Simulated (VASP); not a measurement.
Here is a VASP 6.6.1 calculation.

The input INCAR:

```
SYSTEM = BaGaGeH
  ALGO = Normal
  EDIFF = 1E-6
  ENCUT = 520
  GGA = CA
  ISIF = 2
  ISMEAR = 0
  LASPH = .TRUE.
  LCHARG = .FALSE.
  LREAL = .FALSE.
  LWAVE = .FALSE.
  NBANDS = 27
  NELM = 100
  PREC = Accurate
  SIGMA = 0.03
```

KPOINTS

```
k-points
0
G
  9 9 6
  0 0 0
```

POSCAR

```
BaGaGeH
1.0
    4.5945881987      0.0000000000      0.0000000000
   -2.2972940993      3.9790301000      0.0000000000
    0.0000000000      0.0000000000      5.0052650000
Ba Ga Ge H
1 1 1 1
Direct
    0.3333333333      0.6666666667      0.0000000000
    0.0000000000      0.0000000000      0.5506000000
    0.6666666667      0.3333333333      0.4463000000
    0.0000000000      0.0000000000      0.8830000000
```

Potentials or basis: VASP PAW LDA potentials, release 64 (Ba_sv, Ga_d, Ge_d, H).

Run with:

```sh
$ cat potpaw_LDA.64/Ba_sv/POTCAR potpaw_LDA.64/Ga_d/POTCAR potpaw_LDA.64/Ge_d/POTCAR potpaw_LDA.64/H/POTCAR > POTCAR
$ mpirun -np 1 vasp_std > vasp.out
```

Question: Estimate the largest force.

Answer: 0.363 eV/Å.

Question: What does it give for the band gap on the k mesh?

Answer: 0.03 eV (least direct gap 0.41 eV).

Forces in eV/Å, atoms in the order of the input:
```
Ba   0.000  0.000  0.080
Ga   0.000  0.000 -0.313
Ge   0.000  0.000 -0.130
H    0.000  0.000  0.363
```

Caveat: the cell differs from its parent crystal (strain +0.050 along x and y, -0.050 along z); the cell stands under tension; spin-orbit coupling is left out, which moves the levels of the heavy elements; an odd mesh through Γ misses points on the zone boundary, where band edges can lie.

Timing: the LDA single point behind this (4 atoms in its input) took 86 s on one MPI rank of Intel Xeon Platinum 8488C (Sapphire Rapids). The host was shared with other jobs, which can slow a run.
